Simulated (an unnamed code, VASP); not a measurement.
## Two plane-wave programs on B

INCAR

```
PREC = Accurate
ENCUT = 600
EDIFF = 1E-6
ISMEAR = 0
SIGMA = 0.1
LREAL = F
LASPH = T
NELM = 80
ALGO = Normal
ISIF = 3
LWAVE = F
LCHARG = F
GGA = PE
IBRION = 2
NSW = 100
EDIFFG = -0.01
```

The input KPOINTS:

```
Automatic mesh
0
Gamma
  24 24 2
```

POSCAR

```
B
1.0
    1.7149047897      0.0000000000      0.0000000000
   -0.8574523948      1.4851511129      0.0000000000
    0.0000000000      0.0000000000     26.3100940818
B
6
Direct
    0.6666666667      0.3333333333      0.9165655428
    0.0000000000      0.0000000000      0.2500000000
    0.6666666667      0.3333333333      0.5834344572
    0.3333333333      0.6666666667      0.4165655428
    0.0000000000      0.0000000000      0.7500000000
    0.3333333333      0.6666666667      0.0834344572
```

Input for the unnamed code:

```yaml
crystal:
  lattice:
    - [1.7149047897, 0.0, 0.0]
    - [-0.8574523948, 1.4851511129, 0.0]
    - [0.0, 0.0, 26.3100940818]
  atoms:
    - { symbol: B, position: [0.6666666667, 0.3333333333, 0.9165655428] }
    - { symbol: B, position: [0.0, 0.0, 0.25] }
    - { symbol: B, position: [0.6666666667, 0.3333333333, 0.5834344572] }
    - { symbol: B, position: [0.3333333333, 0.6666666667, 0.4165655428] }
    - { symbol: B, position: [0.0, 0.0, 0.75] }
    - { symbol: B, position: [0.3333333333, 0.6666666667, 0.0834344572] }
basis:
  ecutwfc: 420
kpoints:
  mp_grid: { grid: [24, 24, 2] }
hamiltonian:
  xc: pbe
scf:
  occupations: { method: gaussian, width: 0.1 }
output:
  forces: true
  stress: true
  eigenvalues: true
relax:
  adjacent_minimum: "off"
  f_tol: 0.01
  max_steps: 80
  cell: { stress_tol: 0.05 }
```

Alike in both runs: task relaxation of cell and atoms; functional PBE; k mesh 24 × 24 × 2; occupations gaussian, width 0.1 eV; no spin polarisation.

```csv
,VASP,unnamed code
version,VASP 6.6.1,unnamed code
potentials or method,"VASP PAW PBE potentials, release 64 (B)","scalar-relativistic, plane waves, PAW"
plane-wave cutoff (eV),600,420
valence electrons in the cell,18,18
```

```csv
,VASP,unnamed code,unnamed code less VASP
"gap on the k mesh at the Fermi level, each at its own relaxed structure (eV)",none,none,-
relaxed volume (Å³/atom),11.11,11.16,+0.049
relaxed length of the cell vector where the two differ most in proportion (Å),26.309,26.422,+0.1133
```

A gap of «none» marks a metal or a gap that the smearing closes.

Time and hardware:

|  | unnamed code | VASP |
| --- | --- | --- |
| wall time | 27 s | not given |
| run on | 1 thread | 1 core |
| processor | Arm Neoverse V2 | Intel Xeon 8259CL |
| launch command | `dft run input.yaml --threads 1 --pin off --max-ram 2560MiB --backend cpu --events-out ev --progress --plain --runs-dir out` | `mpirun -np 1 vasp_std > vasp.out` |

Each run was timed once on a shared host, so it is rough. The unnamed code's time covers its whole relaxation, of 4 steps. The unnamed code was a development build. These times show the scale of the cost.
